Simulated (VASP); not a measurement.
# CaSe (R3m) in VASP: further runs, part 2 of 2

VASP 6.6.1. Earlier steps stand in the parts before.

### Step 3. Single point, LDA

File INCAR:

```
PREC = Accurate ; ENCUT = 520
EDIFF = 1E-7 ; ISMEAR = 0
SIGMA = 0.05 ; LREAL = F
LASPH = T ; NELM = 60
ALGO = Normal ; ISIF = 2
LWAVE = F ; LCHARG = F
NBANDS = 15
```

File KPOINTS:

```
regular mesh
0
Gamma
  6 6 6
```

File POSCAR:

```
CaSe
1.0
    0.0000000000      3.3000000000      3.3000000000
    3.3000000000      0.0000000000      3.3000000000
    3.3000000000      3.3000000000      0.0000000000
Ca Se
1 1
Direct
    0.0000000000      0.0000000000      0.0000000000
    0.8484119777      0.7171960074      0.7171960074
```

Potentials or basis: VASP PAW LDA potentials, release 64 (Ca_sv, Se).

On the command line:

```
cat potpaw_LDA.64/Ca_sv/POTCAR potpaw_LDA.64/Se/POTCAR > POTCAR
mpirun -np 1 vasp_std > vasp.out
```

It took 32 s on 1 thread of Intel Xeon 6975P-C, shared host; peak memory 0.19 GiB.

The run converged. Its results:

```
Free energy            : -9.6555 eV
Pressure               : -1.6 GPa
Largest force          : 0.655 eV/Å
Band gap on the k mesh : 2.52 eV, direct
```

Forces on the atoms (eV/Å):
```
Ca  -0.378  0.378  0.378
Se   0.378 -0.378 -0.378
```

Stress tensor (GPa, compression positive):
```
-1.58  1.41  1.41
 1.41 -1.58 -1.41
 1.41 -1.41 -1.58
```

Levels at points of the mesh, in eV from the valence-band top:
| k point | band 4 | band 5 | band 6 | band 7 | band 8 | band 9 | band 10 | band 11 | band 12 | band 13 |
| --- | --- | --- | --- | --- | --- | --- | --- | --- | --- | --- |
| (0.00, 0.00, 0.00) | -20.22 | -10.65 | -0.53 | -0.53 | 0.00 | 2.52 | 4.92 | 4.92 | 5.98 | 7.31 |
| (0.50, 0.00, 0.00) | -20.23 | -10.45 | -1.41 | -0.57 | -0.57 | 5.02 | 5.16 | 5.16 | 5.35 | 6.47 |
| (0.00, 0.50, 0.00) | -20.23 | -10.36 | -1.58 | -0.21 | -0.18 | 4.31 | 4.56 | 5.01 | 5.44 | 5.72 |
| (0.50, 0.50, 0.00) | -20.24 | -10.29 | -1.54 | -0.40 | -0.28 | 3.12 | 4.53 | 5.53 | 5.62 | 5.69 |

Caveat: the cell differs from its parent crystal (all Se atoms moved -0.375 Å, as atom 2 towards its neighbour atom 1 (Ca) at 2.858 Å).

### Step 4. Single point, LDA

File INCAR:

```
SYSTEM = CaSe
PREC = Accurate
ENCUT = 520
EDIFF = 1E-7
ISMEAR = 0
SIGMA = 0.05
LREAL = .False.
LASPH = .True.
NELM = 100
ALGO = Normal
ISIF = 2
LWAVE = .False.
LCHARG = .False.
NBANDS = 15
```

File KPOINTS:

```
regular mesh
0
Gamma
  6 6 6
  0 0 0
```

Edit POSCAR of step 3 so:

```diff
@@ -9,2 +9,2 @@
     0.0000000000      0.0000000000      0.0000000000
-    0.8484119777      0.7171960074      0.7171960074
+    0.6843920149      0.7718693284      0.7718693284
```

On the command line:

```
cat potpaw_LDA.64/Ca_sv/POTCAR potpaw_LDA.64/Se/POTCAR > POTCAR
mpirun -np 1 vasp_std > vasp.out
```

It took 32 s on 1 thread of Intel Xeon 6975P-C, shared host; peak memory 0.19 GiB.

Results (log left out):

```
Free energy            : -9.6684 eV
Pressure               : -1.7 GPa
Largest force          : 1.339 eV/Å
Band gap on the k mesh : 2.69 eV, indirect (least direct gap 2.88 eV)
```

Forces on the atoms (eV/Å):
```
Ca   0.773 -0.773 -0.773
Se  -0.773  0.773  0.773
```

Stress tensor (GPa, compression positive):
```
-1.68 -1.99 -1.99
-1.99 -1.68  1.99
-1.99  1.99 -1.68
```

Levels at points of the mesh, in eV from the valence-band top:
```csv
k point,band 5,band 6,band 7,band 8,band 9,band 10,band 11,band 12
"(0.00, 0.00, 0.00)",-10.52,-0.41,-0.19,-0.19,2.69,5.03,5.03,6.78
"(0.50, 0.00, 0.00)",-10.21,-1.43,0.00,0.00,4.12,5.10,5.10,5.49
"(0.00, 0.50, 0.00)",-10.28,-1.40,-0.25,-0.23,4.74,5.02,5.33,5.41
"(0.50, 0.50, 0.00)",-10.18,-1.43,-0.29,-0.13,3.18,4.66,5.59,5.80
```

Caveat: the cell differs from its parent crystal (all Se atoms moved +0.250 Å, as atom 2 towards its neighbour atom 1 (Ca) at 2.858 Å); forces of over 1 eV/Å act on the atoms, so gaps and moduli don't describe the material at rest.

### Step 5. Single point, LDA

File INCAR:

```
PREC = Accurate
ENCUT = 520
EDIFF = 1E-6
ISMEAR = 0
SIGMA = 0.05
LREAL = False
LASPH = True
NELM = 100
ALGO = Normal
ISIF = 2
LWAVE = False
LCHARG = False
NBANDS = 15
```

File KPOINTS:

```
regular mesh
0
Gamma
  6 6 6
```

Edit POSCAR of step 4 so:

```diff
@@ -9,2 +9,2 @@
     0.0000000000      0.0000000000      0.0000000000
-    0.6843920149      0.7718693284      0.7718693284
+    0.6351860260      0.7882713247      0.7882713247
```

Potentials or basis: VASP PAW LDA potentials, release 64 (Ca_sv, Se).

On the command line:

```
cat potpaw_LDA.64/Ca_sv/POTCAR potpaw_LDA.64/Se/POTCAR > POTCAR
mpirun -np 1 vasp_std > vasp.out
```

OUTCAR:

```text
PREC = Accurate
   ENCUT = 520
   EDIFF = 1E-6
   ISMEAR = 0
   LREAL = False
   LASPH = True
   NELM = 100
   ISIF = 2

 ion  position               nearest neighbor table
   1  0.000  0.000  0.000-   2 2.42
   2  0.635  0.788  0.788-   1 2.42

  LATTYP: Found a face centered cubic cell.
 ALAT       =     6.6000000000

  Lattice vectors:

 A1 = (   0.0000000000,   3.3000000000,   3.3000000000)
 A2 = (   3.3000000000,   0.0000000000,   3.3000000000)
[... 614 lines left out ...]

 [... further k-points ...]

------------------------ aborting loop because EDIFF is reached ----------------------------------------

  FORCE on cell =-STRESS in cart. coord.  units (eV):
  Direction    XX          YY          ZZ          XY          YZ          ZX
  --------------------------------------------------------------------------------------
  -------------------------------------------------------------------------------------
  Total        0.3244653      0.3244653      0.3244653     -2.1504318      2.1504318     -2.1504318
  in kB        7.2328105      7.2328105      7.2328105    -47.9362915     47.9362915    -47.9362915
  external PRESSURE =       7.2328105 kB  Pullay stress =       0.0000000 kB

 VOLUME and BASIS-vectors are now :
 -----------------------------------------------------------------------------
  energy-cutoff  :      520.00
  volume of cell :       71.87
      direct lattice vectors                 reciprocal lattice vectors
     0.000000000  3.300000000  3.300000000    -0.151515152  0.151515152  0.151515152
     3.300000000  0.000000000  3.300000000     0.151515152 -0.151515152  0.151515152
     3.300000000  3.300000000  0.000000000     0.151515152  0.151515152 -0.151515152

 POSITION                                       TOTAL-FORCE (eV/Angst)
 -----------------------------------------------------------------------------------
      0.00000      0.00000      0.00000         1.892128     -1.892128     -1.892128
      5.20259      4.69741      4.69741        -1.892128      1.892128      1.892128
 -----------------------------------------------------------------------------------
    total drift:                               -0.000023      0.000023      0.000023

  FREE ENERGIE OF THE ION-ELECTRON SYSTEM (eV)
  ---------------------------------------------------
  free  energy   TOTEN  =        -9.2525724413 eV

  energy  without entropy=       -9.2525724413  energy(sigma->0) =       -9.25257244
```

OSZICAR:

```text
N       E                     dE             d eps       ncg     rms          rms(c)
DAV:   1     0.105890384894E+03    0.10589E+03   -0.71175E+03   960   0.931E+02
DAV:   2    -0.402418562508E+01   -0.10991E+03   -0.10421E+03  1156   0.225E+02
DAV:   3    -0.950178229934E+01   -0.54776E+01   -0.54174E+01  1331   0.486E+01
DAV:   4    -0.989618938579E+01   -0.39441E+00   -0.39415E+00  1346   0.104E+01
DAV:   5    -0.989895013999E+01   -0.27608E-02   -0.27607E-02  1310   0.112E+00    0.463E+00
DAV:   6    -0.934514218014E+01    0.55381E+00   -0.71302E-01  1065   0.406E+00    0.258E+00
DAV:   7    -0.925496404494E+01    0.90178E-01   -0.22958E-01  1275   0.278E+00    0.107E+00
DAV:   8    -0.925240418999E+01    0.25599E-02   -0.19243E-02  1212   0.120E+00    0.164E-01
DAV:   9    -0.925239378305E+01    0.10407E-04   -0.17678E-03  1178   0.456E-01    0.924E-02
DAV:  10    -0.925256487239E+01   -0.17109E-03   -0.37866E-04  1093   0.122E-01    0.324E-02
DAV:  11    -0.925257255382E+01   -0.76814E-05   -0.71015E-05  1268   0.615E-02    0.115E-02
DAV:  12    -0.925257230667E+01    0.24715E-06   -0.12752E-05  1170   0.221E-02    0.427E-03
DAV:  13    -0.925257244127E+01   -0.13459E-06   -0.72928E-07   844   0.607E-03
   1 F= -.92525724E+01 E0= -.92525724E+01  d E =-.842011E-11
```

stdout:

```text
POSCAR found type information on POSCAR CaSe
 POSCAR found :  2 types and       2 ions
 scaLAPACK will be used
 LDA part: xc-table for (Slater(with rela. corr.)+CA(PZ))
 , standard interpolation
 POSCAR, INCAR and KPOINTS ok, starting setup
 FFT: planning ... GRIDC
 FFT: planning ... GRID_SOFT
 FFT: planning ... GRID
 WAVECAR not read
 entering main loop
```

Run time: 28 s. Hardware: 1 thread of Intel Xeon 6975P-C, shared host; peak memory 0.19 GiB.

What came out:

```yaml
Free_energy: -9.2526 eV
Pressure: 0.7 GPa
Largest_force: 3.277 eV/Å
Band_gap_on_the_k_mesh: 2.54 eV, indirect (least direct gap 2.82 eV)
```

Forces on the atoms (eV/Å):
```
Ca   1.892 -1.892 -1.892
Se  -1.892  1.892  1.892
```

Stress tensor (GPa, compression positive):
```
 0.72 -4.79 -4.79
-4.79  0.72  4.79
-4.79  4.79  0.72
```

Caveat: the cell differs from its parent crystal (all Se atoms moved +0.438 Å, as atom 2 towards its neighbour atom 1 (Ca) at 2.858 Å); forces of over 1 eV/Å act on the atoms, so gaps and moduli don't describe the material at rest. A k mesh can miss the band edges.
